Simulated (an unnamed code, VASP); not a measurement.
NiSb: VASP beside the unnamed code

```
Ni Sb
1.0
     5.57377    2.78689    2.78689
     2.78689    5.57377    2.78689
     2.78689    2.78689    5.57377
Ni Sb
2 2
Direct
  0.00013 0.99928 0.00069
  0.49936 0.50103 0.50045
  0.24832 0.25174 0.25043
  0.74966 0.75054 0.75077
```

Alike in both runs: functional PBEsol; k mesh 6 × 6 × 6; occupations gaussian, width 0.0747 eV; collinear spin; Hubbard terms Ni d U = 5.87 eV.

The unnamed code relaxed the structure, and its values are those at the end. VASP's run is a single point on that final structure, the one shown.

|  | VASP | unnamed code |
| --- | --- | --- |
| version | VASP 6.6.1 | unnamed code |
| potentials or method | VASP PAW PBE potentials, release 64 (Ni, Sb) | PAW plane waves |
| plane-wave cutoff (eV) | 600 | 420 |
| valence electrons in the cell | 30 | 66 |

|  | VASP | unnamed code | unnamed code less VASP |
| --- | --- | --- | --- |
| pressure (GPa) | -11.0 | -8.1 | +2.87 |
| rms of the force components (eV/Å) | 0.006 | 0.005 | -0.0005 |
| net moment per atom (μB) | 0.46 | 0.35 | -0.111 |
| size of the moment on the site where the two differ most (μB) | 1.09 | 0.89 | -0.202 |

The net moments are unlike, so the other rows may belong to different states. VASP's potentials were made for PBE, not for PBEsol. Site moments also hang on the region over which each program counts them. The programs project onto different local orbitals, so the same U acts differently, and such runs can settle in different states. VASP's potentials hold 30 valence electrons a cell and the unnamed code's 66, so a difference there can come from the potentials and not from the codes. The unnamed code's warnings: displaced walk ended near start symmetry, filled band counts differ across k points, relaxation start displaced, stress scf threshold loose.

Neither program's run includes spin-orbit coupling.
